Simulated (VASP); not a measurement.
Write the native input for VASP 6.6.1 that does the following.

```
Task                   : single point
Functional             : PBE
Potentials or basis    : VASP PAW PBE potentials, release 64 (W_sv, S)
Cutoff                 : 520 eV
k mesh                 : 6 × 6 × 2
Occupations            : gaussian, width 0.1 eV
Spin                   : no spin polarisation
Dipole correction      : no
Further INCAR settings : ALGO = Normal; EDIFF = 1e-07; NBANDS = 35
```

The structure of WS2 lies in POSCAR:

```
WS2
1.0
    3.1800000000      0.0000000000      0.0000000000
   -1.5900000000      2.7539607840      0.0000000000
    0.0000000000      0.0000000000     12.5000000000
W S
2 4
Direct
    0.3333333333      0.6666666667      0.2500000000
    0.6666666667      0.3333333333      0.7500000000
    0.3333333333      0.6666666667      0.6250000000
    0.6666666667      0.3333333333      0.1250000000
    0.3333333333      0.6666666667      0.8750000000
    0.6666666667      0.3333333333      0.3750000000
```

One way to write it, as run:

INCAR

```
ALGO = Normal
EDIFF = 1E-7
ENCUT = 520
GGA = PE
ISIF = 2
ISMEAR = 0
LASPH = True
LCHARG = False
LREAL = False
LWAVE = False
NBANDS = 35
NELM = 60
PREC = Accurate
SIGMA = 0.1
```

KPOINTS

```
k-points
0
Gamma
  6 6 2
```

Potentials or basis: VASP PAW PBE potentials, release 64 (W_sv, S).

The run is started by

```bash
$ cat potpaw_PBE.64/W_sv/POTCAR potpaw_PBE.64/S/POTCAR > POTCAR
$ mpirun -np 1 vasp_std > vasp.out
```

Results of the run:

* Pressure: 2.2 GPa
* Largest force: 0.137 eV/Å
* Band gap on the k mesh: 1.06 eV (least direct gap 1.74 eV)

Caveat: spin-orbit coupling is left out, which moves the levels of the heavy elements; this functional lacks dispersion, which binds layers or chains, so the pressure and a relaxed spacing across them are unreliable.

Wall time 2.1 min on 1 thread of Intel Xeon 8259CL (shared host), peak memory 0.2 GiB.
